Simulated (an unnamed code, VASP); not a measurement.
# TiCuCl2 in VASP and in the unnamed code

File INCAR:

```
PREC = Accurate
ENCUT = 600
EDIFF = 1E-6
ISMEAR = 0
SIGMA = 0.1
LREAL = False
LASPH = True
NELM = 200
ALGO = Normal
ISIF = 2
LWAVE = False
LCHARG = False
ISPIN = 2
MAGMOM = 1 1 0 0
LORBIT = 11
LMAXMIX = 4
GGA = PE
NBANDS = 30
GGA_COMPAT = False
```

Contents of KPOINTS:

```
Automatic mesh
0
Gamma
  6 6 4
```

The input POSCAR:

```
TiCuCl2
1.0
    3.5610019200      0.0000000000      0.0000000000
   -1.7805009600      3.0839181200      0.0000000000
    0.0000000000      0.0000000000      5.5655706100
Ti Cu Cl
1 1 2
Direct
    0.0000000000      0.0000000000      0.0000000000
    0.0000000000      0.0000000000      0.5000000000
    0.6666666700      0.3333333300      0.2638992700
    0.3333333300      0.6666666700      0.7361007300
```

Input for the unnamed code:

```yaml
crystal:
  lattice:
    - [3.56100192, 0.0, 0.0]
    - [-1.78050096, 3.08391812, 0.0]
    - [0.0, 0.0, 5.56557061]
  atoms:
    - { symbol: Ti, position: [0.0, 0.0, 0.0], spin: 1.0 }
    - { symbol: Cu, position: [0.0, 0.0, 0.5], spin: 1.0 }
    - { symbol: Cl, position: [0.66666667, 0.33333333, 0.26389927] }
    - { symbol: Cl, position: [0.33333333, 0.66666667, 0.73610073] }
basis:
  ecutwfc: 420
kpoints:
  mp_grid: { grid: [6, 6, 4] }
hamiltonian:
  xc: pbe
scf:
  occupations: { method: gaussian, width: 0.1 }
  lower_state_search: "off"
output:
  forces: true
  stress: true
  eigenvalues: true
  populations: true
magnetization:
  spin_polarized: true
```

Alike in both runs: task single point; functional PBE; k mesh 6 × 6 × 4; occupations gaussian, width 0.1 eV; collinear spin.

|  | VASP | unnamed code |
| --- | --- | --- |
| version | VASP 6.6.1 | unnamed code |
| potentials or method | VASP PAW PBE potentials, release 64 (Ti_sv, Cu, Cl), cutoff 600 eV | scalar-relativistic, plane waves, PAW |
| valence electrons in the cell | 37 | 45 |

The unnamed code gave:

| Item | Value |
| --- | --- |
| gap on the k mesh at the Fermi level (eV) | none |
| pressure (GPa) | 8.1 |
| traceless stress, the component that is largest in VASP (GPa) | 1.47 |
| rms of the force components (eV/Å) | 0.270 |
| net moment per atom (μB) | 0.12 |
| size of the moment on the site where the two differ most (μB) | 0.36 |

**Question.** What did VASP give for the same quantities?

**Answer.** gap on the k mesh at the Fermi level (eV): none; pressure (GPa): 8.4; traceless stress, the component that is largest in VASP (GPa): 1.49; rms of the force components (eV/Å): 0.264; net moment per atom (μB): 0.13; size of the moment on the site where the two differ most (μB): 0.39.

Site moments also hang on the region over which each program counts them. Atom by atom the forces differ by 0.007 eV/Å (rms over components). A gap of «none» marks a metal or a gap that the smearing closes. The functional is the same, so the differences come from potentials, cutoffs and numerics. VASP's potentials hold 37 valence electrons a cell and the unnamed code's 45, so a difference there can come from the potentials and not from the codes.

How long it took:

- unnamed code: 18 s of wall time on 1 thread of an Intel Xeon at 2.5 GHz (Skylake/Cascade Lake), started by `dft run input.yaml --threads 1 --pin off --max-ram 2560MiB --backend cpu --events-out ev --progress --plain --runs-dir out`.

Each run was timed once on a host shared with other jobs, which can slow it. A time includes anything else that the run computed. The unnamed code was a development build. These times show the scale of the cost.
